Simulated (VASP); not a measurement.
# ZnSe (F-43m) in VASP: single point with PBE

Aim: the single point of ZnSe with PBE.

Program: VASP 6.6.1. These are calculated values, not measurements. Logs are shortened: lines on timing, memory, paths and dates and some standing lists are left out, and cuts for length are marked.

## Step 1: The cell of the first run

The structure is cubic, space group F-43m (No. 216). Conventional cell: a = 5.733 Å, b = 5.733 Å, c = 5.733 Å, α = 90.00°, β = 90.00°, γ = 90.00°. Zn (site symmetry -43m) has 4 Se at 2.48 Å within 3.3 Å. Se (site symmetry -43m) has 4 Zn at 2.48 Å within 3.3 Å.

## Step 2: Single point, PBE

INCAR reads:

```
PREC = Accurate
ENCUT = 500
EDIFF = 1E-6
ISMEAR = 0
SIGMA = 0.02
LREAL = False
LASPH = True
NELM = 120
ALGO = Normal
ISIF = 2
LWAVE = False
LCHARG = True
GGA = PE
LELF = True
LVHAR = True
NBANDS = 16
GGA_COMPAT = False
```

KPOINTS reads:

```
Automatic mesh
0
Gamma
  8 8 8
```

POSCAR reads:

```
ZnSe
1.0
    0.0000000000      2.8664660127      2.8664660127
    2.8664660127      0.0000000000      2.8664660127
    2.8664660127      2.8664660127      0.0000000000
Zn Se
1 1
Direct
    0.0000000000      0.0000000000      0.0000000000
    0.2500000000      0.2500000000      0.2500000000
```

Potentials or basis: VASP PAW PBE potentials, release 64 (Zn, Se).

On the command line:

```console
$ cat potpaw_PBE.64/Zn/POTCAR potpaw_PBE.64/Se/POTCAR > POTCAR
$ mpirun -np 1 vasp_std > vasp.out
```

OUTCAR:

```text
PREC = Accurate
   ENCUT = 500
   EDIFF = 1E-6
   ISMEAR = 0
   LREAL = False
   LASPH = True
   NELM = 120
   ISIF = 2
   GGA = PE

 ion  position               nearest neighbor table
   1  0.000  0.000  0.000-   2 2.48   2 2.48   2 2.48   2 2.48
   2  0.250  0.250  0.250-   1 2.48   1 2.48   1 2.48   1 2.48

  LATTYP: Found a face centered cubic cell.
 ALAT       =     5.7329320254

  Lattice vectors:

 A1 = (   0.0000000000,   2.8664660127,   2.8664660127)
 A2 = (   2.8664660127,   0.0000000000,   2.8664660127)
 A3 = (   2.8664660127,   2.8664660127,   0.0000000000)

Analysis of symmetry for initial positions (statically):
=====================================================================
 Subroutine PRICEL returns:
 Original cell was already a primitive cell.

 Routine SETGRP: Setting up the symmetry group for a
 face centered cubic supercell.

 Subroutine GETGRP returns: Found 24 space group operations
 (whereof 24 operations were pure point group operations)
 out of a pool of 48 trial point group operations.

The static configuration has the point symmetry T_d .

Analysis of symmetry for dynamics (positions and initial velocities):
=====================================================================
 Subroutine PRICEL returns:
 Original cell was already a primitive cell.

 Routine SETGRP: Setting up the symmetry group for a
 face centered cubic supercell.

 Subroutine GETGRP returns: Found 24 space group operations
 (whereof 24 operations were pure point group operations)
 out of a pool of 48 trial point group operations.

The dynamic configuration has the point symmetry T_d .

 Subroutine INISYM returns: Found 24 space group operations
 (whereof 24 operations are pure point group operations),
 and found     1 'primitive' translations

----------------------------------------------------------------------------------------

                                     Primitive cell

  volume of cell :      47.1054

  direct lattice vectors                    reciprocal lattice vectors
     0.000000000  2.866466013  2.866466013    -0.174430814  0.174430814  0.174430814
     2.866466013  0.000000000  2.866466013     0.174430814 -0.174430814  0.174430814
     2.866466013  2.866466013  0.000000000     0.174430814  0.174430814 -0.174430814

  length of vectors
     4.053795111  4.053795111  4.053795111     0.302123032  0.302123032  0.302123032

  position of ions in fractional coordinates (direct lattice)
     0.000000000  0.000000000  0.000000000
     0.250000000  0.250000000  0.250000000

  ion indices of the primitive-cell ions
   primitive index   ion index
                 1           1
                 2           2

----------------------------------------------------------------------------------------

 KPOINTS: Automatic mesh

Automatic generation of k-mesh.
 Grid dimensions read from file:
 generate k-points for:    8    8    8

 Generating k-lattice:

  Cartesian coordinates                     Fractional coordinates (reciprocal lattice)
    -0.021803852  0.021803852  0.021803852     0.125000000  0.000000000  0.000000000
     0.021803852 -0.021803852  0.021803852     0.000000000  0.125000000  0.000000000
     0.021803852  0.021803852 -0.021803852     0.000000000  0.000000000  0.125000000

  Length of vectors
     0.037765379  0.037765379  0.037765379

  Shift w.r.t. Gamma in fractional coordinates (k-lattice)
     0.000000000  0.000000000  0.000000000

 Subroutine IBZKPT returns following result:
 ===========================================

 Found     29 irreducible k-points:

 Following reciprocal coordinates:
            Coordinates               Weight
  0.000000  0.000000  0.000000      1.000000
  0.125000  0.000000  0.000000      8.000000
  0.250000  0.000000  0.000000      8.000000
  0.375000  0.000000  0.000000      8.000000
  0.500000  0.000000  0.000000      4.000000
  0.125000  0.125000  0.000000      6.000000
[... 16 lines left out ...]
  0.500000  0.250000  0.125000     48.000000
 -0.375000  0.250000  0.125000     24.000000
 [... further k-points ...]
   k-points           NKPTS =     29   k-points in BZ     NKDIM =     29   number of bands    NBANDS=     16
   number of dos      NEDOS =    301   number of ions     NIONS =      2
   total plane-waves  NPLWV =  27000
   dimension x,y,z NGX =    30 NGY =   30 NGZ =   30
   dimension x,y,z NGXF=    60 NGYF=   60 NGZF=   60
   ions per type =               1   1
   NGX,Y,Z   is equivalent  to a cutoff of  12.30, 12.30, 12.30 a.u.
   NGXF,Y,Z  is equivalent  to a cutoff of  24.61, 24.61, 24.61 a.u.
 SYSTEM =  unknown system
   PREC   = accura    normal or accurate (medium, high low for compatibility)
   ISTART =      0    job   : 0-new  1-cont  2-samecut
   ICHARG =      2    charge: 1-file 2-atom 10-const
   ISPIN  =      1    spin polarized calculation?
   LNONCOLLINEAR =      F non collinear calculations
   LSORBIT =      F    spin-orbit coupling
   LASPH  =      T    aspherical Exc in radial PAW
   ENCUT  =  500.0 eV  36.75 Ry    6.06 a.u.   7.39  7.39  7.39*2*pi/ulx,y,z
   NELM   =    120;   NELMIN=  2; NELMDL= -5     # of ELM steps
   EDIFF  = 0.1E-05   stopping-criterion for ELM
   LREAL  =      F    real-space projection
   EDIFFG = 0.1E-04   stopping-criterion for IOM
   NSW    =      0    number of steps for IOM
   IBRION =     -1    ionic relax: 0-MD 1-quasi-New 2-CG
   NFREE  =      0    steps in history (QN), initial steepest desc. (CG)
   ISIF   =      2    stress and relaxation
   ISYM   =      2    0-nonsym 1-usesym 2-fastsym
   POTIM  = 0.5000    time-step for ionic-motion
   TEBEG  =    0.0;   TEEND  =   0.0 temperature during run
   PSTRESS=    0.0 pullay stress
   NELECT =      18.0000    total number of electrons
   NUPDOWN=      -1.0000    fix difference up-down
   EMIN   =  10.00;   EMAX   =-10.00  energy-range for DOS
   EFERMI =   0.00;   METHOD = LEGACY
   ISMEAR =     0;   SIGMA  =   0.02  broadening in eV -4-tet -1-fermi 0-gaus
   EFERMI_NEDOS =   21; number of points for ismear=-14 and -15
   IALGO  =     38    algorithm
   IMIX   =      4    mixing-type and parameters
     AMIX     =   0.40;   BMIX     =  1.00
     AMIX_MAG =   1.60;   BMIX_MAG =  1.00
  volume/ion in A,a.u.               =      23.55       158.94
  Fermi-wavevector in a.u.,A,eV,Ry     =   1.187979  2.244955 19.201831  1.411295
  Thomas-Fermi vector in A             =   2.324119
   LORBIT       =      0    0 simple, 1 ext, 2 COOP (PROOUT), +10 PAW based schemes
   GGA     = PE    functional components
   LHFCALC =     F    Hartree Fock is set to
   AEXX    =    0.0000 exact exchange contribution
   IVDW    =     0    specifies the selected vdW correction
   LEPSILON=     F    determine dielectric tensor
   LRPA    =     F    only Hartree local field effects (RPA)
 non-spin polarized calculation
 Gauss-broadening in eV      SIGMA  =   0.02
  energy-cutoff  :      500.00
  volume of cell :       47.11
 maximum number of plane-waves:      1243
 NGX is ok and might be reduce to    30

 number of electron      18.0000017 magnetization

 Free energy of the ion-electron system (eV)
  ---------------------------------------------------
  ext. energy  EPLUGINS =         0.00000000
  ---------------------------------------------------
  free energy    TOTEN  =        -6.03233390 eV

  energy without entropy =       -6.03233390  energy(sigma->0) =       -6.03233390

 E-fermi :   1.4100     XC(G=0):  -9.1655

 val. band max:        1.3243746823   @ k =   0.0000   0.0000   0.0000
 cond. band min:       2.4776819961   @ k =   0.0000   0.0000   0.0000
 fundamental gap:      1.1533073138
 Fermi energy:         1.4100384702

 k-point     1 :       0.0000    0.0000    0.0000
  band No.  band energies     occupation
      1     -11.7202      2.00000
      2      -5.1025      2.00000
      3      -5.1025      2.00000
      4      -5.1025      2.00000
      5      -4.7633      2.00000
      6      -4.7633      2.00000
[... 8 lines left out ...]
     15      12.7126      0.00000
     16      12.7126      0.00000

 k-point     2 :       0.1250    0.0000    0.0000
  band No.  band energies     occupation
      1     -11.6261      2.00000
      2      -5.0937      2.00000
      3      -5.0879      2.00000
      4      -5.0879      2.00000
      5      -4.7645      2.00000
      6      -4.7645      2.00000
[... 8 lines left out ...]
     15      11.9588      0.00000
     16      11.9789      0.00000

 k-point     3 :       0.2500    0.0000    0.0000
  band No.  band energies     occupation
      1     -11.3827      2.00000
      2      -5.0557      2.00000
      3      -5.0557      2.00000
      4      -5.0354      2.00000
      5      -4.7630      2.00000
      6      -4.7630      2.00000
[... 8 lines left out ...]
     15      11.7230      0.00000
     16      11.9809      0.00000

 k-point     4 :       0.3750    0.0000    0.0000
  band No.  band energies     occupation
      1     -11.1112      2.00000
      2      -5.0299      2.00000
      3      -5.0299      2.00000
      4      -4.8489      2.00000
      5      -4.7534      2.00000
      6      -4.7534      2.00000
[... 8 lines left out ...]
     15      12.7907      0.00000
     16      12.7907      0.00000
[... 324 lines left out ...]
 k-point    22 :       0.3750    0.2500    0.1250
  band No.  band energies     occupation
      1     -11.1929      2.00000
      2      -5.0550      2.00000
      3      -5.0074      2.00000
      4      -4.9782      2.00000
      5      -4.7754      2.00000
      6      -4.7405      2.00000
[... 8 lines left out ...]
     15      13.4693      0.00000
     16      14.5833      0.00000

 k-point    23 :       0.5000    0.2500    0.1250
  band No.  band energies     occupation
      1     -10.9668      2.00000
      2      -5.0112      2.00000
      3      -4.9849      2.00000
      4      -4.8561      2.00000
      5      -4.7513      2.00000
      6      -4.6996      2.00000
[... 8 lines left out ...]
     15      13.7611      0.00000
     16      14.8812      0.00000

 k-point    24 :      -0.3750    0.2500    0.1250
  band No.  band energies     occupation
      1     -10.8667      2.00000
      2      -5.0043      2.00000
      3      -4.9722      2.00000
      4      -4.7902      2.00000
      5      -4.7563      2.00000
      6      -4.5697      2.00000
[... 8 lines left out ...]
     15      13.9455      0.00000
     16      14.7362      0.00000

 [... further k-points ...]

------------------------ aborting loop because EDIFF is reached ----------------------------------------

  FORCE on cell =-STRESS in cart. coord.  units (eV):
  Direction    XX          YY          ZZ          XY          YZ          ZX
  --------------------------------------------------------------------------------------
  -------------------------------------------------------------------------------------
  Total        0.0594169      0.0594169      0.0594169      0.0000000      0.0000000     -0.0000000
  in kB        2.0209233      2.0209233      2.0209233      0.0000000      0.0000000     -0.0000000
  external PRESSURE =       2.0209233 kB  Pullay stress =       0.0000000 kB

 VOLUME and BASIS-vectors are now :
 -----------------------------------------------------------------------------
  energy-cutoff  :      500.00
  volume of cell :       47.11
      direct lattice vectors                 reciprocal lattice vectors
     0.000000000  2.866466013  2.866466013    -0.174430814  0.174430814  0.174430814
     2.866466013  0.000000000  2.866466013     0.174430814 -0.174430814  0.174430814
     2.866466013  2.866466013  0.000000000     0.174430814  0.174430814 -0.174430814

 POSITION                                       TOTAL-FORCE (eV/Angst)
 -----------------------------------------------------------------------------------
      0.00000      0.00000      0.00000        -0.000000      0.000000     -0.000000
      1.43323      1.43323      1.43323         0.000000     -0.000000      0.000000
 -----------------------------------------------------------------------------------
    total drift:                               -0.000000     -0.000000     -0.000001

  FREE ENERGIE OF THE ION-ELECTRON SYSTEM (eV)
  ---------------------------------------------------
  free  energy   TOTEN  =        -6.0323338959 eV

  energy  without entropy=       -6.0323338959  energy(sigma->0) =       -6.03233390
```

Run time: 22 s. Hardware: 1 thread of Intel Xeon 8481C, shared host; peak memory 0.17 GiB.

What came out:

| Property | Result |
| --- | --- |
| Free energy | -6.0323 eV |
| Pressure | 0.2 GPa |
| Band gap on the k mesh | 1.15 eV |
